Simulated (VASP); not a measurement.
Input of a VASP 6.6.1 run:

File INCAR:

```
SYSTEM = InSb
PREC = Accurate
ENCUT = 400
EDIFF = 1E-6
ISMEAR = 0
SIGMA = 0.05
LREAL = .False.
LASPH = .True.
NELM = 120
ALGO = Normal
ISIF = 2
LWAVE = .False.
LCHARG = .False.
LDIPOL = .True.
IDIPOL = 3
DIPOL = 0.5 0.5 0.378
GGA = PE
IVDW = 12
NBANDS = 26
GGA_COMPAT = .False.
NELMDL = -8
```

Contents of KPOINTS:

```
Automatic mesh
0
Gamma
  6 6 1
  0 0 0
```

The input POSCAR:

```
InSb
1.0
    4.6453220953      0.0000000000      0.0000000000
   -2.3226610477      4.0229669433      0.0000000000
    0.0000000000      0.0000000000     19.0491157136
In Sb
2 2
Direct
    0.3333333333      0.6666666667      0.2768925307
    0.1111111111      1.2222222222      0.5196627425
    0.6666666667      0.3333333333      0.2362314381
    0.4444444444      0.8888888889      0.4790016499
```

Potentials or basis: VASP PAW PBE potentials, release 64 (In_d, Sb).

The run is started by

```sh
$ cat potpaw_PBE.64/In_d/POTCAR potpaw_PBE.64/Sb/POTCAR > POTCAR
$ mpirun -np 1 vasp_std > vasp.out
```

(1) What does it give for the band gap on the k mesh?

(2) Predict the largest force.

## Answers

(1) 0.09 eV.

(2) 0.296 eV/Å.

Caveat: the cell differs from its parent crystal (layers slid over each other); semilocal functionals underestimate gaps, and a narrow one can read as zero; spin-orbit coupling is left out, which moves the levels of the heavy elements.

The PBE+D3(BJ) single point behind this (4 atoms in its input) needed 2.7 min (wall time) on one MPI rank of Intel Xeon 8481C. The host was shared, so the time is rough.
